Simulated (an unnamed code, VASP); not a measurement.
# Two plane-wave programs on Ca

The input POSCAR:

```
Ca
1.0
    3.9377488677      0.0000000000      0.0000000000
    0.0000000000      3.9377488677      0.0000000000
    0.0000000000      0.0000000000     23.3532267810
Ca
4
Direct
    0.5000000000      0.5000000000      0.3211547625
    0.0000000000      0.0000000000      0.4403849208
    0.5000000000      0.5000000000      0.5596150792
    0.0000000000      0.0000000000      0.6788452375
```

Contents of INCAR.step1:

```
ALGO     = Normal         # electronic algorithm
DIPOL    = 0.5 0.5 0.500
EDIFF    = 1E-4           # SCF threshold, eV
ENCUT    = 520            # plane-wave cutoff, eV
GGA      = PE             # functional
IDIPOL   = 3            
ISMEAR   = 0              # smearing method
LASPH    = True           # aspherical terms in the spheres
LCHARG   = False          # write CHGCAR
LDIPOL   = True         
LREAL    = False          # projectors in reciprocal space
LWAVE    = True           # write WAVECAR
NBANDS   = 28             # bands
NELM     = 100            # most SCF steps
PREC     = Accurate       # precision mode
SIGMA    = 0.1            # smearing width, eV
```

File INCAR.step2:

```
ALGO     = Normal         # electronic algorithm
DIPOL    = 0.5 0.5 0.500
EDIFF    = 1E-7           # SCF threshold, eV
ENCUT    = 520            # plane-wave cutoff, eV
IDIPOL   = 3            
ISIF     = 2              # what is computed and relaxed
ISMEAR   = 0              # smearing method
ISTART   = 1            
LASPH    = True           # aspherical terms in the spheres
LCHARG   = False          # write CHGCAR
LDIPOL   = True         
LMIXTAU  = True         
LREAL    = False          # projectors in reciprocal space
LWAVE    = False          # write WAVECAR
METAGGA  = R2SCAN         # meta-GGA
NBANDS   = 28             # bands
NELM     = 100            # most SCF steps
PREC     = Accurate       # precision mode
SIGMA    = 0.1            # smearing width, eV
```

Contents of KPOINTS:

```
k-points
0
Gamma
  9 9 1
```

Input for the unnamed code:

```yaml
crystal:
  lattice:
    - [3.9377488677, 0.0, 0.0]
    - [0.0, 3.9377488677, 0.0]
    - [0.0, 0.0, 23.353226781]
  atoms:
    - { symbol: Ca, position: [0.5, 0.5, 0.3211547625] }
    - { symbol: Ca, position: [0.0, 0.0, 0.4403849208] }
    - { symbol: Ca, position: [0.5, 0.5, 0.5596150792] }
    - { symbol: Ca, position: [0.0, 0.0, 0.6788452375] }
basis:
  ecutwfc: 500
kpoints:
  mp_grid: { grid: [9, 9, 1] }
hamiltonian:
  xc: r2scan
scf:
  occupations: { method: gaussian, width: 0.1 }
  max_iter: 60
output:
  forces: true
  stress: true
  eigenvalues: true
efield:
  axis: 3
  dipole_correction: true
  ramp_width: 0.04
  ramp_position: 0.719
```

Alike in both runs: task single point; functional r2SCAN; k mesh 9 × 9 × 1; occupations gaussian, width 0.1 eV; no spin polarisation.

|  | VASP | unnamed code |
| --- | --- | --- |
| version | VASP 6.6.1 | unnamed code |
| potentials or method | VASP PAW PBE potentials, release 64 (Ca_sv) | scalar-relativistic, plane waves, PAW |
| plane-wave cutoff (eV) | 520 | 500 |
| valence electrons in the cell | 40 | 40 |

```csv
,VASP,unnamed code,unnamed code less VASP
gap on the k mesh at the Fermi level (eV),none,none,-
rms of the force components (eV/Å),0.047,1.145,+1.0982
```

VASP's potentials were made for PBE, not for r2SCAN. Atom by atom the forces differ by 1.123 eV/Å (rms over components). A gap of «none» marks a metal or a gap that the smearing closes. One of these differences is far larger than is usual between the two programs; its cause wasn't traced. With one functional, cell and mesh, what is left measures potentials, basis and numerics. The unnamed code's warnings: net force over tolerance, vacuum below fermi, vacuum density over bound.

Cost of the runs:

|  | unnamed code | VASP |
| --- | --- | --- |
| wall time | 112 s | not given |
| run on | 1 thread | 1 core |
| processor | not recorded | Intel Xeon Platinum 8488C (Sapphire Rapids) |
| launch command | `dft run input.yaml --threads 1 --pin off --max-ram 3072MiB --backend cpu --events-out ev --progress --plain --runs-dir out` | `mpirun -np 1 vasp_std > vasp.out` |

Each run was timed once on a host shared with other jobs, which can slow it. A run may also have computed things that aren't shown. The unnamed code was a development build.
